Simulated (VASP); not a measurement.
# SiSbSe (R-3m) in VASP: single point with PBE

Aim: the single point of SiSbSe with PBE.

All numbers are computed with VASP 6.6.1; they aren't measurements. Logs are shortened: lines on timing, memory, paths and dates and some standing lists are left out, and cuts for length are marked.

## 1. The cell of the first run

The structure is trigonal, space group R-3m (No. 166). Conventional cell: a = 5.292 Å, b = 5.292 Å, c = 16.958 Å, α = 90.00°, β = 90.00°, γ = 120.00°. Within 3.6 Å of Si (site symmetry 3m) lie 4 Se at 2.72 to 3.06 Å and 1 Sb at 2.79 Å and 3 Si at 3.06 Å. Sb (site symmetry 3m) has 1 Si at 2.79 Å and 4 Se at 2.96 to 3.06 Å and 3 Sb at 3.07 Å within 3.7 Å. Se (site symmetry -3m) has 2 Si at 2.72 Å and 6 Sb at 3.06 Å within 3.6 Å. Se (site symmetry -3m) has 2 Sb at 2.96 Å and 6 Si at 3.06 Å within 3.9 Å.

The cell was generated, and may not be a known phase.

## 2. Single point, PBE

The input, INCAR:

```
SYSTEM = SiSbSe
PREC     = Accurate       ! precision mode
ENCUT    = 500            ! plane-wave cutoff, eV
EDIFF    = 1E-6           ! SCF threshold, eV
ISMEAR   = 0              ! smearing method
SIGMA    = 0.2            ! smearing width, eV
LREAL    = .FALSE.        ! projectors in reciprocal space
LASPH    = .TRUE.         ! aspherical terms in the spheres
NELM     = 120            ! most SCF steps
ALGO     = Normal         ! electronic algorithm
ISIF     = 2              ! what is computed and relaxed
LWAVE    = .FALSE.        ! write WAVECAR
LCHARG   = .TRUE.         ! write CHGCAR
GGA      = PE             ! functional
LELF     = .TRUE.         ! ELF
LVHAR    = .TRUE.       
NBANDS   = 24             ! bands
GGA_COMPAT= .FALSE.
```

The input, KPOINTS:

```
regular mesh
0
G
  4 4 4
  0 0 0
```

The input, POSCAR:

```
SiSbSe
1.0
    2.6459941675      1.5276654449      5.6525862573
   -2.6459941675      1.5276654449      5.6525862573
    0.0000000000     -3.0553308897      5.6525862573
Si Sb Se
2 2 2
Direct
    0.8395903102      0.8395903102      0.8395903102
    0.1604096898      0.1604096898      0.1604096898
    0.3251693879      0.3251693879      0.3251693879
    0.6748306121      0.6748306121      0.6748306121
    0.0000000000      0.0000000000      0.0000000000
    0.5000000000      0.5000000000      0.5000000000
```

Potentials or basis: VASP PAW PBE potentials, release 64 (Si, Sb, Se).

On the command line:

```sh
$ cat potpaw_PBE.64/Si/POTCAR potpaw_PBE.64/Sb/POTCAR potpaw_PBE.64/Se/POTCAR > POTCAR
$ mpirun -np 1 vasp_std > vasp.out
```

OUTCAR:

```text
SYSTEM = SiSbSe
   PREC = Accurate
   ENCUT = 500
   EDIFF = 1E-6
   ISMEAR = 0
   LREAL = .FALSE.
   LASPH = .TRUE.
   NELM = 120
   ISIF = 2
   GGA = PE

 ion  position               nearest neighbor table
   1  0.840  0.840  0.840-   5 2.72   4 2.79   2 3.06   2 3.06   2 3.06
   2  0.160  0.160  0.160-   5 2.72   3 2.79   1 3.06   1 3.06   1 3.06
   3  0.325  0.325  0.325-   2 2.79   6 2.96   5 3.06   5 3.06   5 3.06   4 3.07   4 3.07   4 3.07

   4  0.675  0.675  0.675-   1 2.79   6 2.96   5 3.06   5 3.06   5 3.06   3 3.07   3 3.07   3 3.07

   5  0.000  0.000  0.000-   1 2.72   2 2.72   4 3.06   3 3.06   4 3.06   4 3.06   3 3.06   3 3.06

   6  0.500  0.500  0.500-   3 2.96   4 2.96

  LATTYP: Found a trigonal (rhomboedric) cell.
 ALAT       =     6.4254788337
 COS(alpha) =     0.6608461385

  Lattice vectors:

 A1 = (   2.6459941675,   1.5276654449,   5.6525862573)
 A2 = (  -2.6459941675,   1.5276654449,   5.6525862573)
 A3 = (   0.0000000000,  -3.0553308897,   5.6525862573)

Analysis of symmetry for initial positions (statically):
=====================================================================
 Subroutine PRICEL returns:
 Original cell was already a primitive cell.

 Routine SETGRP: Setting up the symmetry group for a
 trigonal (rhombohedral) supercell.

 Subroutine GETGRP returns: Found 12 space group operations
 (whereof 12 operations were pure point group operations)
 out of a pool of 12 trial point group operations.

The static configuration has the point symmetry D_3d.

Analysis of symmetry for dynamics (positions and initial velocities):
=====================================================================
 Subroutine PRICEL returns:
 Original cell was already a primitive cell.

 Routine SETGRP: Setting up the symmetry group for a
 trigonal (rhombohedral) supercell.

 Subroutine GETGRP returns: Found 12 space group operations
 (whereof 12 operations were pure point group operations)
 out of a pool of 12 trial point group operations.

The dynamic configuration has the point symmetry D_3d.

 Subroutine INISYM returns: Found 12 space group operations
 (whereof 12 operations are pure point group operations),
 and found     1 'primitive' translations

----------------------------------------------------------------------------------------

                                     Primitive cell

  volume of cell :     137.0931

  direct lattice vectors                    reciprocal lattice vectors
     2.645994168  1.527665445  5.652586257     0.188964891  0.109098931  0.058970057
    -2.645994168  1.527665445  5.652586257    -0.188964891  0.109098931  0.058970057
     0.000000000 -3.055330890  5.652586257     0.000000000 -0.218197862  0.058970057

  length of vectors
     6.425478834  6.425478834  6.425478834     0.226026048  0.226026048  0.226026048

  position of ions in fractional coordinates (direct lattice)
     0.839590310  0.839590310  0.839590310
     0.160409690  0.160409690  0.160409690
     0.325169388  0.325169388  0.325169388
     0.674830612  0.674830612  0.674830612
     0.000000000  0.000000000  0.000000000
     0.500000000  0.500000000  0.500000000

  ion indices of the primitive-cell ions
   primitive index   ion index
                 1           1
                 2           2
                 3           3
                 4           4
                 5           5
                 6           6

----------------------------------------------------------------------------------------

 KPOINTS: regular mesh

Automatic generation of k-mesh.
 Grid dimensions read from file:
 generate k-points for:    4    4    4

 Generating k-lattice:

  Cartesian coordinates                     Fractional coordinates (reciprocal lattice)
     0.047241223  0.027274733  0.014742514     0.250000000  0.000000000  0.000000000
    -0.047241223  0.027274733  0.014742514     0.000000000  0.250000000  0.000000000
     0.000000000 -0.054549465  0.014742514     0.000000000  0.000000000  0.250000000

  Length of vectors
     0.056506512  0.056506512  0.056506512

  Shift w.r.t. Gamma in fractional coordinates (k-lattice)
     0.000000000  0.000000000  0.000000000

 Subroutine IBZKPT returns following result:
 ===========================================

 Found     13 irreducible k-points:

 Following reciprocal coordinates:
            Coordinates               Weight
  0.000000  0.000000  0.000000      1.000000
  0.250000  0.000000  0.000000      6.000000
  0.500000  0.000000  0.000000      3.000000
  0.250000  0.250000  0.000000      6.000000
  0.500000  0.250000 -0.000000     12.000000
 -0.250000  0.250000  0.000000      6.000000
  0.500000  0.500000  0.000000      3.000000
  0.250000  0.250000  0.250000      2.000000
  0.500000  0.250000  0.250000      6.000000
 -0.250000  0.250000  0.250000      6.000000
  0.500000  0.500000  0.250000      6.000000
 -0.250000  0.500000  0.250000      6.000000
  0.500000  0.500000  0.500000      1.000000
   k-points           NKPTS =     13   k-points in BZ     NKDIM =     13   number of bands    NBANDS=     24
   number of dos      NEDOS =    301   number of ions     NIONS =      6
   total plane-waves  NPLWV = 110592
   dimension x,y,z NGX =    48 NGY =   48 NGZ =   48
   dimension x,y,z NGXF=    96 NGYF=   96 NGZF=   96
   ions per type =               2   2   2
   NGX,Y,Z   is equivalent  to a cutoff of  12.42, 12.42, 12.42 a.u.
   NGXF,Y,Z  is equivalent  to a cutoff of  24.84, 24.84, 24.84 a.u.
 SYSTEM =  SiSbSe
   PREC   = accura    normal or accurate (medium, high low for compatibility)
   ISTART =      0    job   : 0-new  1-cont  2-samecut
   ICHARG =      2    charge: 1-file 2-atom 10-const
   ISPIN  =      1    spin polarized calculation?
   LNONCOLLINEAR =      F non collinear calculations
   LSORBIT =      F    spin-orbit coupling
   LASPH  =      T    aspherical Exc in radial PAW
   ENCUT  =  500.0 eV  36.75 Ry    6.06 a.u.  11.72 11.72 11.72*2*pi/ulx,y,z
   NELM   =    120;   NELMIN=  2; NELMDL= -5     # of ELM steps
   EDIFF  = 0.1E-05   stopping-criterion for ELM
   LREAL  =      F    real-space projection
   EDIFFG = 0.1E-04   stopping-criterion for IOM
   NSW    =      0    number of steps for IOM
   IBRION =     -1    ionic relax: 0-MD 1-quasi-New 2-CG
   NFREE  =      0    steps in history (QN), initial steepest desc. (CG)
   ISIF   =      2    stress and relaxation
   ISYM   =      2    0-nonsym 1-usesym 2-fastsym
   POTIM  = 0.5000    time-step for ionic-motion
   TEBEG  =    0.0;   TEEND  =   0.0 temperature during run
   PSTRESS=    0.0 pullay stress
   NELECT =      30.0000    total number of electrons
   NUPDOWN=      -1.0000    fix difference up-down
   EMIN   =  10.00;   EMAX   =-10.00  energy-range for DOS
   EFERMI =   0.00;   METHOD = LEGACY
   ISMEAR =     0;   SIGMA  =   0.20  broadening in eV -4-tet -1-fermi 0-gaus
   EFERMI_NEDOS =   21; number of points for ismear=-14 and -15
   IALGO  =     38    algorithm
   IMIX   =      4    mixing-type and parameters
     AMIX     =   0.40;   BMIX     =  1.00
     AMIX_MAG =   1.60;   BMIX_MAG =  1.00
  volume/ion in A,a.u.               =      22.85       154.19
  Fermi-wavevector in a.u.,A,eV,Ry     =   0.986529  1.864270 13.241739  0.973240
  Thomas-Fermi vector in A             =   2.117917
   LORBIT       =      0    0 simple, 1 ext, 2 COOP (PROOUT), +10 PAW based schemes
   GGA     = PE    functional components
   LHFCALC =     F    Hartree Fock is set to
   AEXX    =    0.0000 exact exchange contribution
   IVDW    =     0    specifies the selected vdW correction
   LEPSILON=     F    determine dielectric tensor
   LRPA    =     F    only Hartree local field effects (RPA)
 non-spin polarized calculation
 Gauss-broadening in eV      SIGMA  =   0.20
  energy-cutoff  :      500.00
  volume of cell :      137.09
 maximum number of plane-waves:      3495
 NGX is ok and might be reduce to    48

 number of electron      29.9999999 magnetization

 Free energy of the ion-electron system (eV)
  ---------------------------------------------------
  ext. energy  EPLUGINS =         0.00000000
  ---------------------------------------------------
  free energy    TOTEN  =       -23.92056135 eV

  energy without entropy =      -23.84581036  energy(sigma->0) =      -23.88318586

 E-fermi :   6.8054     XC(G=0): -10.0692

 val. band max:        6.7430792275   @ k =   0.5000   0.0000   0.0000
 cond. band min:       6.8231679030   @ k =  -0.2500   0.5000   0.2500
 fundamental gap:      0.0800886756
 Fermi energy:         6.8053912101

 k-point     1 :       0.0000    0.0000    0.0000
  band No.  band energies     occupation
      1      -7.8544      2.00000
      2      -6.2645      2.00000
      3      -2.8030      2.00000
      4      -0.7140      2.00000
      5      -0.6931      2.00000
      6       0.3289      2.00000
[... 16 lines left out ...]
     23      12.5182      0.00000
     24      12.5182      0.00000

 k-point     2 :       0.2500    0.0000    0.0000
  band No.  band energies     occupation
      1      -7.5584      2.00000
      2      -6.3296      2.00000
      3      -3.1896      2.00000
      4      -1.7975      2.00000
      5      -0.8652      2.00000
      6       0.4300      2.00000
[... 16 lines left out ...]
     23      11.7142      0.00000
     24      11.8947      0.00000

 k-point     3 :       0.5000    0.0000    0.0000
  band No.  band energies     occupation
      1      -7.0532      2.00000
      2      -6.5802      2.00000
      3      -3.5928      2.00000
      4      -2.5411      2.00000
      5      -0.8812      2.00000
      6      -0.2424      2.00000
[... 16 lines left out ...]
     23      10.6110      0.00000
     24      11.4468      0.00000
[... 217 lines left out ...]
 k-point    12 :      -0.2500    0.5000    0.2500
  band No.  band energies     occupation
      1      -7.0188      2.00000
      2      -6.4770      2.00000
      3      -3.8654      2.00000
      4      -2.9846      2.00000
      5      -1.0524      2.00000
      6      -0.0317      2.00000
[... 16 lines left out ...]
     23      11.3123      0.00000
     24      11.3305      0.00000

 k-point    13 :       0.5000    0.5000    0.5000
  band No.  band energies     occupation
      1      -7.5007      2.00000
      2      -6.6866      2.00000
      3      -3.2931      2.00000
      4      -2.0432      2.00000
      5       0.6554      2.00000
      6       2.0217      2.00000
[... 16 lines left out ...]
     23      12.2827      0.00000
     24      12.2827      0.00000

------------------------ aborting loop because EDIFF is reached ----------------------------------------

  FORCE on cell =-STRESS in cart. coord.  units (eV):
  Direction    XX          YY          ZZ          XY          YZ          ZX
  --------------------------------------------------------------------------------------
  -------------------------------------------------------------------------------------
  Total       -0.0361550     -0.0361550     -0.0388310      0.0000000     -0.0000000      0.0000000
  in kB       -0.4225355     -0.4225355     -0.4538095      0.0000000     -0.0000000      0.0000000
  external PRESSURE =      -0.4329601 kB  Pullay stress =       0.0000000 kB

 VOLUME and BASIS-vectors are now :
 -----------------------------------------------------------------------------
  energy-cutoff  :      500.00
  volume of cell :      137.09
      direct lattice vectors                 reciprocal lattice vectors
     2.645994168  1.527665445  5.652586257     0.188964891  0.109098931  0.058970057
    -2.645994168  1.527665445  5.652586257    -0.188964891  0.109098931  0.058970057
     0.000000000 -3.055330890  5.652586257     0.000000000 -0.218197862  0.058970057

 POSITION                                       TOTAL-FORCE (eV/Angst)
 -----------------------------------------------------------------------------------
      0.00000      0.00000     14.23757         0.000000      0.000000      0.007222
      0.00000      0.00000      2.72019         0.000000     -0.000000     -0.007222
      0.00000      0.00000      5.51414         0.000000      0.000000      0.009743
      0.00000      0.00000     11.44361         0.000000     -0.000000     -0.009743
      0.00000      0.00000      0.00000         0.000000      0.000000     -0.000000
      0.00000      0.00000      8.47888        -0.000000      0.000000     -0.000000
 -----------------------------------------------------------------------------------
    total drift:                                0.000000      0.000000      0.000000

  FREE ENERGIE OF THE ION-ELECTRON SYSTEM (eV)
  ---------------------------------------------------
  free  energy   TOTEN  =       -23.9205613483 eV

  energy  without entropy=      -23.8458103639  energy(sigma->0) =      -23.88318586
```

Wall time 63 s (1 thread of Intel Xeon 8481C, shared host); peak memory 0.32 GiB.

What came out:

```
Free energy            : -23.9206 eV
Pressure               : 0.0 GPa
Largest force          : 0.010 eV/Å
Band gap on the k mesh : zero (bands 15 and 16 overlap by 1.84 eV)
```

Forces in eV/Å, atoms in the order of the input:
```
Si   0.000  0.000  0.007
Si   0.000  0.000 -0.007
Sb   0.000  0.000  0.010
Sb   0.000  0.000 -0.010
Se   0.000  0.000  0.000
Se   0.000  0.000  0.000
```

Levels at points of the mesh, in eV from the Fermi level:
```tsv
k point	band 12	band 13	band 14	band 15	band 16	band 17	band 18	band 19
(0.00, 0.00, 0.00)	-3.38	-3.38	-1.71	-1.71	-0.92	0.03	2.70	4.24
(0.50, 0.00, 0.00)	-1.72	-0.06	0.16	0.18	0.52	1.05	1.32	2.85
(0.50, 0.50, 0.00)	-2.05	-0.85	-0.58	0.34	0.54	1.24	1.32	1.67
(0.50, 0.50, 0.50)	-2.40	-2.40	-2.34	-1.57	-1.50	-1.42	-1.42	4.27
```

Caveat: spin-orbit coupling is left out, which moves the levels of the heavy elements.

The gap in the log of VASP goes by the Fermi energy; the results here count the filled bands.